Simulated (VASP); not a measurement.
Crystal: Li2S.

```
CELL_PARAMETERS angstrom
0.00000 2.83517 2.83517
2.83517 0.00000 2.83517
2.83517 2.83517 0.00000
ATOMIC_POSITIONS crystal
Li 0.75000 0.75000 0.75000
Li 0.25000 0.25000 0.25000
S 0.00000 0.00000 0.00000
```

- Program: VASP 6.6.1
- Task: relaxation of cell and atoms
- Functional: LDA
- Potentials or basis: VASP PAW LDA potentials, release 64 (Li_sv, S)
- Cutoff: 750 eV
- k mesh: 6 × 6 × 6
- Occupations: gaussian, width 0.02 eV
- Spin: no spin polarisation

At the start: pressure -2.4 GPa; volume 15.19 Å³/atom.

**Question.** How do energy, volume and symmetry change on relaxing?

**Answer.** Over 4 steps the energy falls by 6.5 meV/atom and the volume is 14.35 Å³/atom (-5.5 %); space group Fm-3m (No. 225, to 0.1 Å) before and after.

The path:
```csv
step,energy change (eV),largest force (eV/Å),pressure (GPa),volume (Å³)
1,0.0000,0.0000,-2.38,45.58
2,-0.0160,0.0000,-1.07,44.11
3,-0.0195,0.0000,-0.05,43.11
4,-0.0195,0.0000,0.01,43.06
```

Final structure:
```
Li S
1.0
     0.00000    2.78192    2.78192
     2.78192    0.00000    2.78192
     2.78192    2.78192    0.00000
Li S
2 1
Cartesian
  4.1729 4.1729 4.1729
  1.3910 1.3910 1.3910
  2.7819 5.5638 2.7819
```

Timing: the LDA cell relaxation behind this (3 atoms in its input) took 30 s of wall time on one MPI rank of Intel Xeon Platinum 8259CL (Skylake/Cascade Lake). Launch command: `mpirun -np 1 vasp_std > vasp.out`. The host was shared, so the time is rough.
